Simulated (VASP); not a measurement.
A run of VASP 6.6.1 is set up as follows.

INCAR

```
SYSTEM = GaAs5
PREC = Accurate
ENCUT = 600
EDIFF = 1E-7
ISMEAR = 0
SIGMA = 0.1
LREAL = .False.
LASPH = .True.
NELM = 100
ALGO = Normal
ISIF = 3
LWAVE = .False.
LCHARG = .False.
GGA = PE
IBRION = 2
NSW = 90
EDIFFG = -0.04
```

File KPOINTS:

```
regular mesh
0
Gamma
  6 6 4
  0 0 0
```

Contents of POSCAR:

```
GaAs5
1.0
    5.2294230400      0.0000000000      0.0000000000
   -2.6147115200      4.5288132000      0.0000000000
    0.0000000000      0.0000000000      6.1019020100
Ga As
1 5
Direct
    0.0000000000      0.0000000000      0.0000000000
    0.3333333300      0.6666666700      0.7346208700
    0.3333333300      0.6666666700      0.2653791300
    0.6666666700      0.3333333300      0.2653791300
    0.6666666700      0.3333333300      0.7346208700
    0.0000000000      0.0000000000      0.5000000000
```

Potentials or basis: VASP PAW PBE potentials, release 64 (Ga_d, As).

The run is started by

```console
$ cat potpaw_PBE.64/Ga_d/POTCAR potpaw_PBE.64/As/POTCAR > POTCAR
$ mpirun -np 1 vasp_std > vasp.out
```

Problem. Predict the relaxed cell.

Solution. a = 4.969 Å, b = 4.969 Å, c = 5.882 Å, α = 90.00°, β = 90.00°, γ = 120.00°.

Problem. Predict the space group after relaxing (to 0.1 Å).

Solution. P6/mmm (No. 191).

The path:
```csv
step,energy change (eV),largest force (eV/Å),pressure (GPa),volume (Å³)
1,0.0000,0.8062,-8.87,144.51
2,-0.9050,0.1908,1.51,118.36
3,-0.9113,0.2646,0.44,119.97
4,-0.9110,0.2850,0.14,120.43
5,-0.9258,0.1566,0.13,120.95
6,-0.9262,0.1263,0.14,121.04
7,-0.9355,0.1146,0.11,121.56
8,-0.9636,0.1052,0.24,123.12
9,-0.9693,0.4280,0.79,126.24
10,-0.9823,0.1188,0.48,124.68
11,-0.9895,0.0071,-0.01,125.79
```

Cost: the PBE cell relaxation behind this (6 atoms in its input) took 17 min (wall time) on one MPI rank of Intel Xeon 6975P-C (Granite Rapids). The host was shared with other jobs.
